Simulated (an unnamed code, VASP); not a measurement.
**Li: VASP beside the unnamed code**

Contents of INCAR:

```
  PREC = Accurate
  ENCUT = 600
  EDIFF = 1E-7
  ISMEAR = -1
  SIGMA = 0.1
  LREAL = False
  LASPH = True
  NELM = 80
  ALGO = Normal
  ISIF = 3
  LWAVE = False
  LCHARG = False
  GGA = CA
  IBRION = 2
  NSW = 80
  EDIFFG = -0.01
```

File KPOINTS:

```
regular mesh
0
Gamma
  7 7 10
```

The input POSCAR:

```
Li
1.0
    4.9612054717      0.0000000000      0.0000000000
   -2.4806027358      4.2965299719      0.0000000000
    0.0000000000      0.0000000000      3.0412189541
Li
3
Direct
    0.0000000000      0.0000000000      0.0000000000
    0.3333333333      0.6666666667      0.5000000000
    0.6666666667      0.3333333333      0.5000000000
```

Input for the unnamed code:

```yaml
crystal:
  lattice:
    - [4.9612054717, 0.0, 0.0]
    - [-2.4806027358, 4.2965299719, 0.0]
    - [0.0, 0.0, 3.0412189541]
  atoms:
    - { symbol: Li, position: [0.0, 0.0, 0.0] }
    - { symbol: Li, position: [0.3333333333, 0.6666666667, 0.5] }
    - { symbol: Li, position: [0.6666666667, 0.3333333333, 0.5] }
hamiltonian:
  xc: lda
  pseudopotentials:
    kind: paw
    paw:
      Li: "pseudopotentials/Li.paw"
basis:
  ecutwfc: 420
  fft_grid_basis: typed
kpoints:
  mp_grid: { grid: [7, 7, 10], shift: [0, 0, 0] }
magnetization:
  spin_polarized: false
scf:
  occupations: { method: fermi_dirac, width: 0.1 }
relax:
  max_steps: 60
  f_tol: 0.01
  cell: {}
```

Alike in both runs: task relaxation of cell and atoms; functional LDA; k mesh 7 × 7 × 10; occupations fermi-dirac, width 0.1 eV; no spin polarisation.

```csv
,VASP,unnamed code
version,VASP 6.6.1,unnamed code
potentials or method,"VASP PAW LDA potentials, release 64 (Li_sv), cutoff 600 eV","plane waves (420 eV) with PAW, scalar-relativistic"
valence electrons in the cell,9,9
```

The unnamed code gave:

* relaxed volume (Å³/atom): 18.97
* relaxed cell length with the largest relative difference (Å): 4.828

Task: What did VASP give for the same quantities?

Result: Relaxed volume (Å³/atom): 18.70; relaxed cell length with the largest relative difference (Å): 4.805.

LDA's correlation is that of Perdew and Zunger in VASP and of Perdew and Wang (1992) in the unnamed code.

Noted on VASP's run: the cutoff is short for stress, so the pressure is rough.

How long it took:

- unnamed code: 3.1 s of wall time on 2 threads of an Arm Neoverse V2, started by `dft run input.yaml --threads 2 --pin off --max-ram 5120MiB --backend cpu --events-out ev --progress --plain --runs-dir out`.

Each time is that of a single run on a host shared with other jobs, which can slow it. The unnamed code's time covers its whole relaxation, of 5 steps. The unnamed code was a development build.
